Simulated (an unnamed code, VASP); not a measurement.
## Two plane-wave programs on Ti3NO2

The input INCAR:

```
SYSTEM = Ti3NO2
PREC = Accurate
ENCUT = 600
EDIFF = 1E-6
ISMEAR = 0
SIGMA = 0.1
LREAL = .FALSE.
LASPH = .TRUE.
NELM = 200
ALGO = Normal
ISIF = 2
LWAVE = .FALSE.
LCHARG = .FALSE.
ISPIN = 2
MAGMOM = -1 -1 -1 0 0 0
LORBIT = 11
LMAXMIX = 4
GGA = PE
NBANDS = 40
GGA_COMPAT = .FALSE.
```

KPOINTS

```
Automatic mesh
0
G
  6 6 6
  0 0 0
```

File POSCAR:

```
Ti3NO2
1.0
    5.1085722200      0.0000000000      0.0000000000
   -2.5542861100      4.4241533200      0.0000000000
    0.0000000000      0.0000000000      3.1505746000
Ti N O
3 1 2
Direct
    0.0000000000      0.6666666700      0.0000000000
    0.6666666700      0.0000000000      0.0000000000
    0.3333333300      0.3333333300      0.0000000000
    0.0000000000      0.0000000000      0.5000000000
    0.6666666700      0.3333333300      0.5000000000
    0.3333333300      0.6666666700      0.5000000000
```

Input for the unnamed code:

```yaml
crystal:
  lattice:
    - [5.10857222, 0.0, 0.0]
    - [-2.55428611, 4.42415332, 0.0]
    - [0.0, 0.0, 3.1505746]
  atoms:
    - { symbol: Ti, position: [0.0, 0.66666667, 0.0], spin: -1.0 }
    - { symbol: Ti, position: [0.66666667, 0.0, 0.0], spin: -1.0 }
    - { symbol: Ti, position: [0.33333333, 0.33333333, 0.0], spin: -1.0 }
    - { symbol: "N", position: [0.0, 0.0, 0.5] }
    - { symbol: O, position: [0.66666667, 0.33333333, 0.5] }
    - { symbol: O, position: [0.33333333, 0.66666667, 0.5] }
basis:
  ecutwfc: 420
kpoints:
  mp_grid: { grid: [6, 6, 6] }
hamiltonian:
  xc: pbe
scf:
  occupations: { method: gaussian, width: 0.1 }
  lower_state_search: "off"
output:
  forces: true
  stress: true
  eigenvalues: true
  populations: true
magnetization:
  spin_polarized: true
```

Alike in both runs: task single point; functional PBE; k mesh 6 × 6 × 6; occupations gaussian, width 0.1 eV; collinear spin.

|  | VASP | unnamed code |
| --- | --- | --- |
| version | VASP 6.6.1 | unnamed code |
| potentials or method | VASP PAW PBE potentials, release 64 (Ti_sv, N, O) | scalar-relativistic, plane waves, PAW |
| plane-wave cutoff (eV) | 600 | 420 |
| valence electrons in the cell | 53 | 53 |

The unnamed code gave:

```
gap on the k mesh at the Fermi level (eV) : none
rms of the force components (eV/Å)        : 0.361
net moment per atom (μB)                  : 0.00
```

Q: What did VASP give for the same quantities?

A: gap on the k mesh at the Fermi level (eV): none; rms of the force components (eV/Å): 0.360; net moment per atom (μB): 0.00.

Atom by atom the forces differ by 0.001 eV/Å (rms over components). A gap of «none» marks a metal or a gap that the smearing closes. The unnamed code's warnings: seeded moment not kept.

How long it took:

|  | unnamed code | VASP |
| --- | --- | --- |
| wall time | 14 s | not given |
| run on | 1 thread | 1 core |
| processor | Intel Xeon 6975P-C (Granite Rapids) | virtual AMD Turin |
| launch command | `dft run input.yaml --threads 1 --pin off --max-ram 2560MiB --backend cpu --events-out ev --progress --plain --runs-dir out` | `mpirun -np 1 vasp_std > vasp.out` |

Each time is that of a single run on a host shared with other jobs, which can slow it. A time includes anything else that the run computed. The unnamed code was a development build.
